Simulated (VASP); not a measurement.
Set up this calculation in VASP 6.6.1, as the native input.

```
Task                   : single point
Functional             : LDA
Potentials or basis    : VASP PAW LDA potentials, release 64 (Ti_sv, O)
Cutoff                 : 600 eV
k mesh                 : 6 × 6 × 4
Occupations            : gaussian, width 0.1 eV
Spin                   : no spin polarisation
Dipole correction      : no
Further INCAR settings : ALGO = Normal; EDIFF = 1e-06; NBANDS = 33
```

The structure of TiO2 lies in POSCAR:

```
TiO2
1.0
    2.6458455624     -2.6457496547     -0.0177459330
    2.6458455624      2.6457496547     -0.0177459330
   -2.6064111199      0.0000000000      4.7477540171
Ti O
2 4
Direct
    0.1254033506      0.8745966494      0.2500000000
    0.8745966494      0.1254033506      0.7500000000
    0.3327956832      0.0831039946      0.6658979165
    0.6672043168      0.9168960054      0.3341020835
    0.9168960054      0.6672043168      0.8341020835
    0.0831039946      0.3327956832      0.1658979165
```

One way to write it, as run:

INCAR

```
PREC = Accurate
ENCUT = 600
EDIFF = 1E-6
ISMEAR = 0
SIGMA = 0.1
LREAL = False
LASPH = True
NELM = 120
ALGO = Normal
ISIF = 2
LWAVE = False
LCHARG = False
GGA = CA
NBANDS = 33
GGA_COMPAT = False
```

KPOINTS

```
regular mesh
0
Gamma
  6 6 4
```

Potentials or basis: VASP PAW LDA potentials, release 64 (Ti_sv, O).

Run with:

```console
$ cat potpaw_LDA.64/Ti_sv/POTCAR potpaw_LDA.64/O/POTCAR > POTCAR
$ mpirun -np 1 vasp_std > vasp.out
```

Results of the run:

```json
{
  "Pressure": "0.6 GPa",
  "Largest force": "0.028 eV/Å",
  "Band gap on the k mesh": "2.10 eV (least direct gap 2.41 eV)"
}
```

Wall time 2.2 min on 1 thread of Intel Xeon 8481C, with other jobs on the host, peak memory 0.23 GiB.
